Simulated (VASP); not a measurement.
A run of VASP 6.6.1 is set up as follows.

Contents of INCAR:

```
SYSTEM = Rb
ALGO = Normal
EDIFF = 1E-6
ENCUT = 500
GGA = RE
GGA_COMPAT = .FALSE.
ISIF = 2
ISMEAR = -1
LASPH = .TRUE.
LCHARG = .FALSE.
LORBIT = 11
LORBMOM = .TRUE.
LREAL = .FALSE.
LSORBIT = .TRUE.
LWAVE = .FALSE.
MAGMOM = 0 0 0
NBANDS = 20
NELM = 200
PREC = Accurate
SIGMA = 0.1
```

KPOINTS

```
k-points
0
G
  8 8 8
  0 0 0
```

POSCAR

```
Rb
1.0
   -2.9183853751      2.9183853751      2.9183853751
    2.9183853751     -2.9183853751      2.9183853751
    2.9183853751      2.9183853751     -2.9183853751
Rb
1
Direct
    0.0000000000      0.0000000000      0.0000000000
```

Potentials or basis: VASP PAW PBE potentials, release 64 (Rb_sv).

Run with:

```bash
$ cat potpaw_PBE.64/Rb_sv/POTCAR > POTCAR
$ mpirun -np 1 vasp_ncl > vasp.out
```

Predict the pressure.

0.0 GPa.

What does it give for the net moment?

0.00 μB per cell.

Moments on the atoms (μB; x, y, z):
```
Rb  0.00 0.00 0.00
```

Caveat: the PAW data sets were made with another functional, which shifts forces and pressure a little.

Cost: the revPBE single point with spin-orbit coupling behind this needed 2.1 min of wall time on one MPI rank of Intel Xeon 8481C. The host was shared, so the time is rough.
